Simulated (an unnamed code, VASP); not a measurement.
**CaPb3S4 in VASP and in the unnamed code**

```
Pb S Ca
1.0
     5.80187    0.00000    0.00000
     0.00000    5.80187    0.00000
     0.00000    0.00000    5.80187
Pb S Ca
3 4 1
Direct
  0.50000 0.00000 0.00000
  0.00000 0.50000 0.00000
  0.00000 0.00000 0.50000
  0.00000 0.50000 0.50000
  0.50000 0.00000 0.50000
  0.50000 0.50000 0.00000
  0.00000 0.00000 0.00000
  0.50000 0.50000 0.50000
```

Alike in both runs: task single point; functional r2SCAN; k mesh 4 × 4 × 4; no spin polarisation.

```csv
,VASP,unnamed code
version,VASP 6.6.1,unnamed code
potentials or method,"VASP PAW PBE potentials, release 64 (Pb_d, S, Ca_sv)","plane waves, PAW"
plane-wave cutoff (eV),520,500
occupations,"gaussian, width 0.01 eV",fixed
valence electrons in the cell,76,76
```

```tsv
	VASP	unnamed code	unnamed code less VASP
gap on the k mesh at the Fermi level (eV)	0.45	0.44	-0.011
pressure (GPa)	4.1	4.1	-0.05
```

VASP's potentials were made for PBE, not for r2SCAN.

Neither program's run includes spin-orbit coupling.

Time and hardware:

- unnamed code: 6.8 s of wall time on 2 threads of an Arm Neoverse V2, started by `dft run input.yaml --threads 2 --pin off --max-ram 3686MiB --backend cpu --events-out ev --progress --plain --runs-dir out`.

Each time is that of a single run on a shared host, so it is rough. A run may also have computed things that aren't shown. The unnamed code was a development build.
